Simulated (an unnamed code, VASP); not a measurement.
As: VASP beside the unnamed code

File POSCAR:

```
As
1.0
    1.7950784285      1.0363890139      5.0542643309
   -1.7950784285      1.0363890139      5.0542643309
    0.0000000000     -2.0727780278      5.0542643309
As
2
Direct
    0.7883402482      0.7883402482      0.7883402482
    0.2116597518      0.2116597518      0.2116597518
```

File INCAR.step1:

```
SYSTEM = As
PREC = Accurate ; ENCUT = 520
ISMEAR = 1 ; SIGMA = 0.6
LREAL = .False. ; LASPH = .True.
NELM = 60 ; NBANDS = 12
GGA = PE ; ALGO = Normal
EDIFF = 1E-4 ; LWAVE = .True.
LCHARG = .False.
```

INCAR.step2

```
SYSTEM = As
PREC = Accurate ; ENCUT = 520
EDIFF = 1E-6 ; ISMEAR = 1
SIGMA = 0.6 ; LREAL = .False.
LASPH = .True. ; NELM = 60
ALGO = Normal ; ISIF = 2
LWAVE = .False. ; LCHARG = .True.
METAGGA = R2SCAN ; LMIXTAU = .True.
LELF = .True. ; LVHAR = .True.
NBANDS = 12 ; ISTART = 1
```

File KPOINTS:

```
Automatic mesh
0
Gamma
  10 10 10
  0 0 0
```

Input for the unnamed code:

```yaml
crystal:
  lattice:
    - [1.7950784285, 1.0363890139, 5.0542643309]
    - [-1.7950784285, 1.0363890139, 5.0542643309]
    - [0.0, -2.0727780278, 5.0542643309]
  atoms:
    - { symbol: As, position: [0.7883402482, 0.7883402482, 0.7883402482] }
    - { symbol: As, position: [0.2116597518, 0.2116597518, 0.2116597518] }
hamiltonian:
  xc: r2scan
  pseudopotentials:
    kind: paw
    paw:
      As: "pseudopotentials/As.paw"
basis:
  ecutwfc: 500
  fft_grid_basis: typed
kpoints:
  mp_grid: { grid: [10, 10, 10], shift: [0, 0, 0] }
magnetization:
  spin_polarized: false
scf:
  occupations: { method: cold, width: 0.6 }
  lower_state_search: "off"
output:
  stress: true
```

Alike in both runs: task single point; functional r2SCAN; k mesh 10 × 10 × 10; no spin polarisation.

|  | VASP | unnamed code |
| --- | --- | --- |
| version | VASP 6.6.1 | unnamed code |
| potentials or method | VASP PAW PBE potentials, release 64 (As) | plane waves (500 eV) with PAW, scalar-relativistic |
| plane-wave cutoff (eV) | 520 | 500 |
| occupations | methfessel-paxton of order 1, width 0.6 eV | cold, width 0.6 eV |
| valence electrons in the cell | 10 | 30 |

```csv
,VASP,unnamed code,unnamed code less VASP
pressure (GPa),0.1,-0.1,-0.25
"traceless stress, the component that is largest in VASP (GPa)",0.17,-0.48,-0.654
```

VASP's potentials were made for PBE, not for r2SCAN. VASP's potentials hold 10 valence electrons a cell and the unnamed code's 30, so a difference there can come from the potentials and not from the codes.

How long it took:

|  | VASP | unnamed code |
| --- | --- | --- |
| wall time | not given | 7.8 s |
| run on | 1 core | 2 threads |
| processor | Intel Xeon 8259CL | Arm Neoverse V1 |
| launch command | `mpirun -np 1 vasp_std > vasp.out` | `dft run input.yaml --threads 2 --pin off --max-ram 5120MiB --backend cpu --events-out ev --progress --plain --runs-dir out` |

Each time is that of a single run on a shared host, so it is rough. A time includes anything else that the run computed. The unnamed code was a development build.
